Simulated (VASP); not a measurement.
## Ba2Al3C: single point with r2SCAN

The system is Ba2Al3C.

```
CELL_PARAMETERS angstrom
5.39431 0.00000 0.00000
-2.69715 4.67161 0.00000
0.00000 0.00000 6.74367
ATOMIC_POSITIONS crystal
Ba 0.33333 0.66667 0.00000
Ba 0.66667 0.33333 0.00000
Al 0.50000 0.00000 0.50000
Al 0.50000 0.50000 0.50000
Al 0.00000 0.50000 0.50000
C 0.00000 0.00000 0.00000
```

```json
{
  "Program": "VASP 6.6.1",
  "Task": "single point",
  "Functional": "r2SCAN",
  "Potentials or basis": "VASP PAW PBE potentials, release 64 (Ba_sv, Al, C)",
  "Cutoff": "520 eV",
  "k mesh": "12 × 12 × 6",
  "Occupations": "gaussian, width 0.1 eV",
  "Spin": "no spin polarisation",
  "Dipole correction": "no",
  "Further INCAR settings": "ALGO = Normal; EDIFF = 1e-07; NBANDS = 26"
}
```

```json
{
 "Pressure": "0.6 GPa",
 "Band gap on the k mesh": "zero (an odd number of electrons rules out a gap without spin polarisation)"
}
```

Stress tensor (GPa, compression positive):
```
0.90 0.00 0.00
0.00 0.90 0.00
0.00 0.00 0.13
```

Levels at points of the mesh, in eV from the Fermi level:
| k point | band 14 | band 15 | band 16 | band 17 | band 18 | band 19 | band 20 | band 21 |
| --- | --- | --- | --- | --- | --- | --- | --- | --- |
| (0.00, 0.00, 0.00) | -1.00 | -0.79 | -0.79 | 0.25 | 0.25 | 0.81 | 0.81 | 1.16 |
| (0.50, 0.00, 0.00) | -1.10 | -0.62 | -0.46 | -0.43 | 0.20 | 1.48 | 1.98 | 3.55 |
| (0.00, 0.00, 0.50) | -1.49 | -0.54 | -0.54 | -0.27 | -0.27 | 0.45 | 2.79 | 3.18 |
| (0.50, 0.00, 0.50) | -1.64 | -0.68 | -0.40 | -0.27 | 0.65 | 1.99 | 2.27 | 2.74 |

Run time: 11 min on 1 thread of Intel(R) Xeon(R) 6975P-C (Granite Rapids) (shared host), peak memory 0.52 GiB.

Caveat: the PAW data sets were made with another functional, which shifts forces and pressure a little; spin-orbit coupling is left out, which moves the levels of the heavy elements.
